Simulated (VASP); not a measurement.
Write the native input for VASP 6.6.1 that does the following.

- Task: electric field gradients
- Functional: PBE
- Potentials or basis: VASP PAW PBE potentials, release 64 (Pt)
- Cutoff: 520 eV
- k mesh: 12 × 12 × 12
- Occupations: fermi-dirac, width 0.08 eV
- Spin: no spin polarisation
- Dipole correction: no
- Further INCAR settings: ALGO = Normal; EDIFF = 1e-08; NBANDS = 11

The structure of Pt lies in POSCAR:

```
Pt
1.0
    2.6249474257      0.0393742114      0.0393742114
    0.0393742114      2.6249474257      0.0393742114
    0.0393742114      0.0393742114      2.6249474257
Pt
1
Direct
    0.0000000000      0.0000000000      0.0000000000
```

This cell differs from its parent crystal: equal xy, yz and zx shear strains of +3 %.

These files were run (other wordings do the same):

INCAR

```
  PREC = Accurate
  ENCUT = 520
  EDIFF = 1E-8
  ISMEAR = -1
  SIGMA = 0.08
  LREAL = F
  LASPH = T
  NELM = 80
  ALGO = Normal
  ISIF = 2
  LWAVE = F
  LCHARG = F
  GGA = PE
  LEFG = T
  NBANDS = 11
```

KPOINTS

```
Automatic mesh
0
Gamma
  12 12 12
```

Potentials or basis: VASP PAW PBE potentials, release 64 (Pt).

The run is started by

```sh
$ cat potpaw_PBE.64/Pt/POTCAR > POTCAR
$ mpirun -np 1 vasp_std > vasp.out
```

It gave:

```yaml
Pressure: -0.5 GPa
Band_gap_on_the_k_mesh: zero (band 5 reaches 10.21 eV, above the bottom of band 6 at 7.08 eV)
```

Caveat: the cell differs from its parent crystal (equal xy, yz and zx shear strains of +3 %); without QUAD_EFG the Cq values of the log hold for a quadrupole moment of 1 mb, not for the nuclei; spin-orbit coupling is left out, which moves the levels of the heavy elements.

Run time: 24 s on 1 thread of Intel(R) Xeon(R) Platinum 8259CL CPU @ 2.50GHz (Skylake/Cascade Lake), on a shared host, peak memory 0.15 GiB.
